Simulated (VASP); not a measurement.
Input of a VASP 6.6.1 run:

The input INCAR:

```
  PREC = Accurate
  ENCUT = 520
  EDIFF = 1E-6
  ISMEAR = -1
  SIGMA = 0.05
  LREAL = Auto
  LASPH = True
  NELM = 120
  ALGO = Normal
  ISIF = 2
  LWAVE = False
  LCHARG = False
  GGA = PE
  IVDW = 12
  NBANDS = 61
  GGA_COMPAT = False
```

File KPOINTS:

```
regular mesh
0
Gamma
  1 1 1
```

The input POSCAR:

```
H13C3S2
1.0
    8.7538210000      0.0000000000      0.0000000000
    0.0000000000      8.7538210000      0.0000000000
    0.0000000000      0.0000000000      8.7538210000
C H S
6 26 4
Direct
    0.7030872576     -0.0393542431      0.1055196354
    0.6086142269      0.1062964390      0.1379397637
    0.3827699927      0.4967659266      0.9504649455
    0.5512906878      0.4864275840      0.9053303694
    0.6714896272      0.1724047133      0.7010881305
    0.7205196451      0.0549245866      0.5890799001
    0.7941103662     -0.0626697759      0.1902026555
    0.6303875759     -0.1396989954      0.0929308470
    0.7616673907     -0.0238867119     -0.0040896427
    0.5113538419      0.1035319319      0.0626355051
    0.5635710394      0.0980486121      0.2550429121
    0.6764588858      0.2094970870      0.1216383109
    0.3125834993      0.5975904694      0.9212091497
    0.3044956025      0.4006364763      0.9101282743
    0.3624360151      0.5008555692      1.0715777716
    0.6100079040      0.3908578894      0.9642646337
    0.5752345176      0.4551612376      0.7843089321
    0.6156283068      0.5878233060      0.9178620399
    0.5474066696      0.1872325239      0.7008596589
    0.7160530242      0.1363633092      0.8224865462
    0.7225073485      0.2849612758      0.6722664309
    0.8414496938      0.0267197604      0.5924041627
    0.6631732589     -0.0551530583      0.6080773185
    0.7132656699      0.0882471780      0.4647342001
    0.2252959022      0.1778880331      0.7333140579
    0.1136760736     -0.0148963521      0.7830637615
   -0.1107744835      0.4893748684      0.9777330379
   -0.0026160005      0.2845500268      1.0022251997
    0.2419286389      0.1661103191      0.2229083734
    0.0807076133      0.0335853338      0.1849935017
    1.1533249309      0.5164144892      0.6293594534
    1.0973607982      0.4038236560      0.4540874208
    0.2222458056      0.0792682418      0.8489778349
    0.0001942009      0.4229924281      1.0734055448
    0.1281840239      0.1141901348      0.3118866607
    1.0707095793      0.3831127002      0.6045017370
```

Potentials or basis: VASP PAW PBE potentials, release 64 (C, H, S).

The run is started by

```bash
$ cat potpaw_PBE.64/C/POTCAR potpaw_PBE.64/H/POTCAR potpaw_PBE.64/S/POTCAR > POTCAR
$ mpirun -np 1 vasp_gam > vasp.out
```

Q: What does it give for the pressure?

A: -0.5 GPa.

Q: Estimate the dispersion energy per atom.

A: -0.034 eV.

Q: Predict the band gap on the k mesh.

A: 4.10 eV.

Q: Predict the largest force.

A: 2.013 eV/Å.

Stress tensor (GPa, compression positive):
```
-0.87 -0.07 -0.08
-0.07 -0.25  0.20
-0.08  0.20 -0.26
```

Caveat: the k points lie up to 0.72 Å⁻¹ apart.

The PBE+D3(BJ) single point behind this (36 atoms in its input) took 3.8 min (wall time) on one MPI rank of Intel Xeon 8259CL. The host was shared with other jobs.
